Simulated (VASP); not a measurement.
Input of a VASP 6.6.1 run:

Contents of INCAR:

```
  ALGO = Normal
  EDIFF = 1E-7
  EDIFFG = -0.004
  ENCUT = 500
  GGA_COMPAT = False
  IBRION = 2
  ISIF = 3
  ISMEAR = 0
  LASPH = True
  LCHARG = False
  LREAL = False
  LWAVE = False
  NELM = 120
  NELMIN = 4
  NSW = 70
  PREC = Accurate
  PSTRESS = 180.0
  SIGMA = 0.02
```

Contents of KPOINTS:

```
k-points
0
Gamma
  12 12 12
```

POSCAR

```
NaCl
1.0
    0.0000000000      2.4067767163      2.4067767163
    2.4067767163      0.0000000000      2.4067767163
    2.4067767163      2.4067767163      0.0000000000
Na Cl
1 1
Direct
    0.0000000000      0.0000000000      0.0000000000
    0.5000000000      0.5000000000      0.5000000000
```

Potentials or basis: VASP PAW LDA potentials, release 64 (Na_pv, Cl).

Command:

```bash
$ cat potpaw_LDA.64/Na_pv/POTCAR potpaw_LDA.64/Cl/POTCAR > POTCAR
$ mpirun -np 1 vasp_std > vasp.out
```

Question: Predict the space group after relaxing (to 0.1 Å).

Answer: Fm-3m (No. 225).

Question: Estimate the band gap on the k mesh.

Answer: 6.63 eV.

Question: Predict the relaxed volume.

Answer: 15.34 Å³/atom.

Question: Predict the relaxed cell.

Answer: a = 3.514 Å, b = 3.514 Å, c = 3.514 Å, α = 60.00°, β = 60.00°, γ = 60.00°.

The path:
| step | energy change (eV) | largest force (eV/Å) | pressure (GPa) | volume (Å³) |
| --- | --- | --- | --- | --- |
| 1 | 0.0000 | 0.0000 | 30.24 | 27.88 |
| 2 | -0.5765 | 0.0000 | 12.66 | 32.40 |
| 3 | -0.4119 | 0.0000 | 17.99 | 30.67 |

Caveat: the cell is relaxed towards a set pressure, so the run minimises the enthalpy, not the energy. A k mesh can miss the band edges.

Run time: the LDA cell relaxation behind this (2 atoms in its input) took 65 s of wall time on one MPI rank of Intel Xeon (Emerald Rapids). The host was shared with other jobs, which can slow a run.
